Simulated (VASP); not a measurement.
Wanted: the native input for a VASP 6.6.1 run.

```
Task                   : single point
Functional             : PBE
Potentials or basis    : VASP PAW PBE potentials, release 64 (Mo_sv, N, Si)
Cutoff                 : 520 eV
k mesh                 : 12 × 12 × 1
Occupations            : fermi-dirac, width 0.02 eV
Spin                   : no spin polarisation
Dipole correction      : yes
Further INCAR settings : ALGO = Normal; EDIFF = 1e-06; NBANDS = 30; NELMDL = -8
```

The structure of Si2MoN4 lies in POSCAR:

```
Si2MoN4
1.0
    2.8641075985      0.0000000000      0.0000000000
   -1.4320537992      2.5054443833      0.0000000000
    0.0000000000      0.0000000000     37.6741022888
Mo N Si
1 4 2
Direct
    0.0014156286      0.0028312571      0.3450646256
    0.3343446544      0.6686893087      0.3782146330
    0.3343446544      0.6686893087      0.3119146181
    0.6652937246      0.3305874493      0.4375588593
    0.6652937246      0.3305874493      0.2525703918
    0.3329871401      0.6659742801      0.4242588904
    0.3329871401      0.6659742801      0.2658703607
```

This cell differs from its parent crystal: uniaxial x strain -1.0%.

These files were run (other wordings do the same):

INCAR

```
PREC = Accurate ; ENCUT = 520
EDIFF = 1E-6 ; ISMEAR = -1
SIGMA = 0.02 ; LREAL = False
LASPH = True ; NELM = 120
ALGO = Normal ; ISIF = 2
LWAVE = False ; LCHARG = True
LDIPOL = True ; IDIPOL = 3
DIPOL = 0.5 0.5 0.345 ; GGA = PE
LELF = True ; LVHAR = True
LVACPOTAV = True ; NBANDS = 30
GGA_COMPAT = False ; NELMDL = -8
```

KPOINTS

```
Automatic mesh
0
Gamma
  12 12 1
```

Potentials or basis: VASP PAW PBE potentials, release 64 (Mo_sv, N, Si).

Run with:

```console
$ cat potpaw_PBE.64/Mo_sv/POTCAR potpaw_PBE.64/N/POTCAR potpaw_PBE.64/Si/POTCAR > POTCAR
$ mpirun -np 1 vasp_std > vasp.out
```

Results of the run:

The largest force is 0.325 eV/Å and the band gap on the k mesh is 1.93 eV (least direct gap 2.18 eV).

Caveat: the cell differs from its parent crystal (uniaxial x strain -1.0%).

Wall time 20 min on 1 thread of Oxide Virtual Turin-like Processor, on a shared host, peak memory 0.61 GiB.
